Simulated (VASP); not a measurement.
Set up this calculation in VASP 6.6.1, as the native input.

```yaml
Task: electric field gradients
Functional: PBE
Potentials_or_basis: VASP PAW PBE potentials, release 64 (In_d, P)
Cutoff: 520 eV
k_mesh: 11 × 11 × 11
Occupations: fermi-dirac, width 0.03 eV
Spin: no spin polarisation
Dipole_correction: no
Further_INCAR_settings: ALGO = Normal; EDIFF = 1e-08; NBANDS = 16
```

The structure of InP lies in POSCAR:

```
InP
1.0
    0.0571000000      2.8835500000      2.8835500000
    2.8835500000      0.0571000000      2.8835500000
    2.8835500000      2.8835500000      0.0571000000
In P
1 1
Direct
    0.0000000000      0.0000000000      0.0000000000
    0.5000000000      0.5000000000      0.5000000000
```

This cell differs from its parent crystal: equal xy, yz and zx shear strains of +2 %.

One way to write it, as run:

INCAR

```
PREC = Accurate
ENCUT = 520
EDIFF = 1E-8
ISMEAR = -1
SIGMA = 0.03
LREAL = F
LASPH = T
NELM = 60
ALGO = Normal
ISIF = 2
LWAVE = F
LCHARG = F
GGA = PE
LEFG = T
NBANDS = 16
```

KPOINTS

```
regular mesh
0
Gamma
  11 11 11
```

Potentials or basis: VASP PAW PBE potentials, release 64 (In_d, P).

Launch:

```sh
$ cat potpaw_PBE.64/In_d/POTCAR potpaw_PBE.64/P/POTCAR > POTCAR
$ mpirun -np 1 vasp_std > vasp.out
```

It gave:

| Item | Value |
| --- | --- |
| Pressure | -5.4 GPa |
| Band gap on the k mesh | zero (bands 9 and 10 overlap by 2.23 eV) |
| Largest electric field gradient by atom | In -7.3; P +0.7 V/Å² |

Caveat: the cell differs from its parent crystal (equal xy, yz and zx shear strains of +2 %); the cell stands under tension; without QUAD_EFG the Cq values of the log hold for a quadrupole moment of 1 mb, not for the nuclei; spin-orbit coupling is left out, which moves the levels of the heavy elements.

Run time: 49 s on 1 thread of Intel(R) Xeon(R) 6975P-C (Granite Rapids), with other jobs on the host, peak memory 0.24 GiB.
